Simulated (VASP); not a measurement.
ZrGeW4, 6 atoms in the cell. The structure is cubic, space group F-43m (No. 216). Conventional cell: a = 7.138 Å, b = 7.138 Å, c = 7.138 Å, α = 90.00°, β = 90.00°, γ = 90.00°. Zr (site symmetry -43m) has 12 W at 2.96 Å and 4 Ge at 3.09 Å within 3.9 Å. W (site symmetry 3m) has 6 W at 2.52 Å and 3 Ge at 2.96 Å and 3 Zr at 2.96 Å within 3.3 Å. Within 3.9 Å of Ge (site symmetry -43m) lie 12 W at 2.96 Å and 4 Zr at 3.09 Å. 

| Quantity | Value |
| --- | --- |
| Program | VASP 6.6.1 |
| Task | relaxation of cell and atoms |
| Functional | r2SCAN |
| Potentials or basis | VASP PAW PBE potentials, release 64 (Zr_sv, W_sv, Ge_d) |
| Cutoff | 600 eV |
| k mesh | 8 × 8 × 8 |
| Occupations | fermi-dirac, width 0.0337 eV |
| Spin | no spin polarisation |
| Dipole correction | no |
| Further INCAR settings | ALGO = Normal; EDIFF = 1e-06; IBRION = 2; EDIFFG = -0.03; NSW = 60; ISIF = 3 |

Potentials or basis: VASP PAW PBE potentials, release 64 (Zr_sv, W_sv, Ge_d).

The run is started by

```sh
$ cat potpaw_PBE.64/Zr_sv/POTCAR potpaw_PBE.64/W_sv/POTCAR potpaw_PBE.64/Ge_d/POTCAR > POTCAR
$ cp INCAR.step1 INCAR
$ mpirun -np 1 vasp_std > vasp.out
$ cp INCAR.step2 INCAR
$ mpirun -np 1 vasp_std > vasp.out
```

Hardware: 1 thread of Oxide Virtual Turin-like Processor, with other jobs on the host.

Task: How long does it take, and how much memory?

Result: Run time: 2.3 h on 1 thread of Oxide Virtual Turin-like Processor (shared host), peak memory 0.35 GiB. Counts: k points 29, ion steps 10.
